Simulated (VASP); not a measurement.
A run of VASP 6.6.1 is set up as follows.

File INCAR:

```
SYSTEM = ScGa5S
  PREC = Accurate
  ENCUT = 520
  EDIFF = 1E-7
  ISMEAR = 0
  SIGMA = 0.1
  LREAL = .False.
  LASPH = .True.
  NELM = 150
  ALGO = Normal
  ISIF = 2
  LWAVE = .False.
  LCHARG = .False.
  ISPIN = 2
  MAGMOM = 1 0 0 0 0 0 0
  LORBIT = 11
  LMAXMIX = 4
  GGA = PE
  NBANDS = 54
```

KPOINTS

```
Automatic mesh
0
Gamma
  4 4 2
  0 0 0
```

Contents of POSCAR:

```
ScGa5S
1.0
    3.9004220494      0.0000000000      0.0000000000
    0.0000000000      3.9004220494      0.0000000000
    0.0000000000      0.0000000000      8.6582482911
Sc Ga S
1 5 1
Direct
    0.0000000000      0.0000000000      0.5000000000
    0.5000000000      0.0000000000      0.7861287572
    0.0000000000      0.5000000000      0.2138712428
    0.0000000000      0.5000000000      0.7861287572
    0.5000000000      0.0000000000      0.2138712428
    0.5000000000      0.5000000000      0.0000000000
    0.5000000000      0.5000000000      0.5000000000
```

Potentials or basis: VASP PAW PBE potentials, release 64 (Sc_sv, Ga_d, S).

Command:

```console
$ cat potpaw_PBE.64/Sc_sv/POTCAR potpaw_PBE.64/Ga_d/POTCAR potpaw_PBE.64/S/POTCAR > POTCAR
$ mpirun -np 1 vasp_std > vasp.out
```

(1) Estimate the net moment.

(2) Estimate the largest force.

(3) Estimate the pressure.

(4) What does it give for the band gap on the k mesh?

Answers

(1) 0.00 μB per cell.

(2) 0.016 eV/Å.

(3) 0.1 GPa.

(4) zero (filled and empty bands overlap).

Caveat: the k points lie up to 0.40 Å⁻¹ apart, too coarse for converged energies and pressures of a metal.

The PBE single point behind this (7 atoms in its input) needed 1.8 min of wall time on one MPI rank of Intel Xeon 6975P-C (Granite Rapids). The host was shared, so the time is rough.
